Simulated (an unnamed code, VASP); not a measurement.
One calculation of NaMgBr3, two programs

POSCAR

```
NaMgBr3
1.0
    5.1612464366      0.0000000000      0.0000000000
    0.0000000000      5.1612464366      0.0000000000
    0.0000000000      0.0000000000      5.1612464366
Na Mg Br
1 1 3
Direct
    0.0000000000      0.0000000000      0.0000000000
    0.5000000000      0.5000000000      0.5000000000
    0.5000000000      0.5000000000      0.0000000000
    0.5000000000      0.0000000000      0.5000000000
    0.0000000000      0.5000000000      0.5000000000
```

The input INCAR.step1:

```
SYSTEM = NaMgBr3
  PREC = Accurate
  ENCUT = 520
  ISMEAR = 0
  SIGMA = 0.01
  LREAL = .FALSE.
  LASPH = .TRUE.
  NELM = 60
  NBANDS = 23
  GGA = PE
  ALGO = Normal
  EDIFF = 1E-4
  LWAVE = .TRUE.
  LCHARG = .FALSE.
```

INCAR.step2

```
SYSTEM = NaMgBr3
  PREC = Accurate
  ENCUT = 520
  EDIFF = 1E-6
  ISMEAR = 0
  SIGMA = 0.01
  LREAL = .FALSE.
  LASPH = .TRUE.
  NELM = 60
  ALGO = Normal
  ISIF = 2
  LWAVE = .FALSE.
  LCHARG = .FALSE.
  METAGGA = R2SCAN
  LMIXTAU = .TRUE.
  NBANDS = 23
  ISTART = 1
```

KPOINTS

```
regular mesh
0
G
  4 4 4
  0 0 0
```

Input for the unnamed code:

```yaml
crystal:
  lattice:
    - [5.1612464366, 0.0, 0.0]
    - [0.0, 5.1612464366, 0.0]
    - [0.0, 0.0, 5.1612464366]
  atoms:
    - { symbol: Na, position: [0.0, 0.0, 0.0] }
    - { symbol: Mg, position: [0.5, 0.5, 0.5] }
    - { symbol: Br, position: [0.5, 0.5, 0.0] }
    - { symbol: Br, position: [0.5, 0.0, 0.5] }
    - { symbol: Br, position: [0.0, 0.5, 0.5] }
kpoints:
  mp_grid: { grid: [4, 4, 4] }
hamiltonian:
  xc: r2scan
scf:
  occupations: { method: fixed }
  n_extra_bands: 5
output:
  forces: true
  stress: true
  eigenvalues: true
```

Alike in both runs: task single point; functional r2SCAN; k mesh 4 × 4 × 4; no spin polarisation.

|  | VASP | unnamed code |
| --- | --- | --- |
| version | VASP 6.6.1 | unnamed code |
| potentials or method | VASP PAW PBE potentials, release 64 (Na_pv, Mg, Br) | plane waves, PAW |
| plane-wave cutoff (eV) | 520 | 500 |
| occupations | gaussian, width 0.01 eV | fixed |
| valence electrons in the cell | 30 | 40 |

|  | VASP | unnamed code | unnamed code less VASP |
| --- | --- | --- | --- |
| gap on the k mesh at the Fermi level (eV) | 3.70 | 3.70 | +0.005 |
| pressure (GPa) | 1.9 | 2.0 | +0.18 |

VASP's potentials were made for PBE, not for r2SCAN. VASP's potentials hold 30 valence electrons a cell and the unnamed code's 40, so a difference there can come from the potentials and not from the codes.

Time and hardware:

- unnamed code: 3.6 s of wall time on 2 threads of an Arm Neoverse V1, started by `dft run input.yaml --threads 2 --pin off --max-ram 3686MiB --backend cpu --events-out ev --progress --plain --runs-dir out`.

Each run was timed once on a shared host, so it is rough. A run may also have computed things that aren't shown. The unnamed code was a development build. These times show the scale of the cost.
